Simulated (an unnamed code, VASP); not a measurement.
## Two plane-wave programs on N

```xyz
4
Lattice="5.7511 0.0000 0.0000 0.0000 5.7511 0.0000 0.0000 0.0000 5.7511" Properties=species:S:1:pos:R:3 pbc="T T T"
N     2.7421    5.6176    3.0090
N     5.6176    3.0090    2.7421
N     0.1335    0.1335    0.1335
N     3.0090    2.7421    5.6176
```

Alike in both runs: task single point; functional LDA; k mesh 4 × 4 × 4; occupations fermi-dirac, width 0.05 eV; no spin polarisation.

|  | VASP | unnamed code |
| --- | --- | --- |
| version | VASP 6.6.1 | unnamed code |
| potentials or method | VASP PAW LDA potentials, release 64 (N), cutoff 600 eV | plane waves, PAW |
| valence electrons in the cell | 20 | 20 |

|  | VASP | unnamed code | unnamed code less VASP |
| --- | --- | --- | --- |
| pressure (GPa) | -3.7 | -3.7 | +0.04 |

LDA's correlation is that of Perdew and Zunger in VASP and of Perdew and Wang (1992) in the unnamed code.
